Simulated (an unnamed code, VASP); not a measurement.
BP in VASP and in the unnamed code

```
CELL_PARAMETERS angstrom
3.16036 0.00000 0.00000
-1.58018 2.73695 0.00000
0.00000 0.00000 21.32000
ATOMIC_POSITIONS crystal
B 0.33333 0.66667 0.65403
P 0.66667 0.33333 0.65346
```

Alike in both runs: task single point; functional PBEsol; dispersion D4; k mesh 12 × 12 × 1; occupations gaussian, width 0.04 eV; no spin polarisation.

|  | VASP | unnamed code |
| --- | --- | --- |
| version | VASP 6.6.1 | unnamed code |
| potentials or method | VASP PAW PBE potentials, release 64 (B, P), cutoff 420 eV | scalar-relativistic, plane waves, PAW |
| valence electrons in the cell | 8 | 8 |

```csv
,VASP,unnamed code,unnamed code less VASP
gap on the k mesh at the Fermi level (eV),0.83,0.81,-0.014
least direct gap on the mesh (eV),0.83,0.81,-0.014
rms of the force components (eV/Å),0.017,0.017,+0.0001
```

VASP's potentials were made for PBE, not for PBEsol, and the unnamed code warns of the same on its side. Atom by atom the forces differ by 0.000 eV/Å (rms over components).

How long it took:

|  | VASP | unnamed code |
| --- | --- | --- |
| wall time | not given | 1.3 s |
| run on | 1 core | 2 threads |
| processor | Intel Xeon Platinum 8488C (Sapphire Rapids) | Intel Xeon 6975P-C (Granite Rapids) |
| launch command | `mpirun -np 1 vasp_std > vasp.out` | `dft run input.yaml --threads 2 --pin off --max-ram 5120MiB --backend cpu --events-out ev --progress --plain --runs-dir out` |

Each time is that of a single run on a host shared with other jobs, which can slow it. A run may also have computed things that aren't shown. The unnamed code was a development build.
